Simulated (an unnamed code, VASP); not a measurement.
# K2S in VASP and in the unnamed code

The input INCAR:

```
SYSTEM = K2S
PREC     = Accurate       ! precision mode
ENCUT    = 500            ! plane-wave cutoff, eV
EDIFF    = 1E-6           ! SCF threshold, eV
ISMEAR   = -1             ! smearing method
SIGMA    = 0.03           ! smearing width, eV
LREAL    = .False.        ! projectors in reciprocal space
LASPH    = .True.         ! aspherical terms in the spheres
NELM     = 120            ! most SCF steps
ALGO     = Normal         ! electronic algorithm
ISIF     = 2              ! what is computed and relaxed
LWAVE    = .False.        ! write WAVECAR
LCHARG   = .False.        ! write CHGCAR
GGA      = PE             ! functional
NBANDS   = 19             ! bands
GGA_COMPAT= .False.
```

Contents of KPOINTS:

```
regular mesh
0
Gamma
  10 10 10
  0 0 0
```

Contents of POSCAR:

```
K2S
1.0
    0.0000000000      3.6558024717      3.6558024717
    3.6558024717      0.0000000000      3.6558024717
    3.6558024717      3.6558024717      0.0000000000
S K
1 2
Direct
    0.0000000000      0.0000000000      0.0000000000
    0.2500000000      0.2500000000      0.2500000000
    0.7500000000      0.7500000000      0.7500000000
```

Input for the unnamed code:

```yaml
crystal:
  lattice:
    - [0.0, 3.6558024717, 3.6558024717]
    - [3.6558024717, 0.0, 3.6558024717]
    - [3.6558024717, 3.6558024717, 0.0]
  atoms:
    - { symbol: S, position: [0.0, 0.0, 0.0] }
    - { symbol: K, position: [0.25, 0.25, 0.25] }
    - { symbol: K, position: [0.75, 0.75, 0.75] }
kpoints:
  mp_grid: { grid: [10, 10, 10] }
scf:
  occupations: { method: fermi_dirac, width: 0.03 }
hamiltonian:
  xc: pbe
  pseudopotentials: { kind: all_electron, lapw: { basis_error: 0.001 } }
output:
  forces: true
  stress: true
  eigenvalues: true
```

Change from the starting cell: volume scaled by 0.9405.

Alike in both runs: task single point; functional PBE; k mesh 10 × 10 × 10; occupations fermi-dirac, width 0.03 eV; no spin polarisation.

|  | VASP | unnamed code |
| --- | --- | --- |
| version | VASP 6.6.1 | unnamed code |
| potentials or method | VASP PAW PBE potentials, release 64 (S, K_sv), cutoff 500 eV | all-electron LAPW, scalar-relativistic |

|  | VASP | unnamed code | unnamed code less VASP |
| --- | --- | --- | --- |
| gap on the k mesh at the Fermi level (eV) | 2.48 | 2.48 | +0.001 |
| pressure (GPa) | 1.3 | 1.3 | -0.04 |

The unnamed code ran all-electron here, and VASP with PAW potentials.

Cost of the runs:

- unnamed code: 28 s of wall time on 1 thread of an Intel Xeon at 2.5 GHz (Skylake/Cascade Lake), started by `dft run input.yaml --threads 1 --pin off --max-ram 4096MiB --backend cpu --events-out ev --progress --plain --runs-dir out`.

Each run was timed once on a shared host, so it is rough. A time includes anything else that the run computed. The unnamed code was a development build. These times show the scale of the cost.
